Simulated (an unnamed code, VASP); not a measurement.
# One calculation of ZrRh3, two programs

```
CELL_PARAMETERS angstrom
3.90440 0.00000 0.00000
0.00000 3.90440 0.00000
0.00000 0.00000 3.90440
ATOMIC_POSITIONS crystal
Zr 0.00000 0.00000 0.00000
Rh 0.00000 0.50000 0.50000
Rh 0.50000 0.00000 0.50000
Rh 0.50000 0.50000 0.00000
```

Alike in both runs: task single point; functional LDA; k mesh 12 × 12 × 12; occupations fermi-dirac, width 0.15 eV; no spin polarisation.

```csv
,VASP,unnamed code
version,VASP 6.6.1,unnamed code
potentials or method,"VASP PAW LDA potentials, release 64 (Zr_sv, Rh_pv)","scalar-relativistic, plane waves, PAW"
plane-wave cutoff (eV),520,420
valence electrons in the cell,57,63
```

```csv
,VASP,unnamed code,unnamed code less VASP
gap on the k mesh at the Fermi level (eV),none,none,-
pressure (GPa),-4.1,-4.8,-0.66
```

LDA's correlation is that of Perdew and Zunger in VASP and of Perdew and Wang (1992) in the unnamed code. A gap of «none» marks a metal or a gap that the smearing closes. VASP's potentials hold 57 valence electrons a cell and the unnamed code's 63, so a difference there can come from the potentials and not from the codes.

How long it took:

|  | VASP | unnamed code |
| --- | --- | --- |
| wall time | not given | 5.8 s |
| run on | 1 core | 1 thread |
| processor | Intel Xeon 6975P-C (Granite Rapids) | Intel Xeon Platinum 8488C (Sapphire Rapids) |
| launch command | `mpirun -np 1 vasp_std > vasp.out` | `dft run input.yaml --threads 1 --pin off --max-ram 3072MiB --backend cpu --events-out ev --progress --plain --runs-dir out` |

Each run was timed once on a host shared with other jobs, which can slow it. A time includes anything else that the run computed. The unnamed code was a development build.
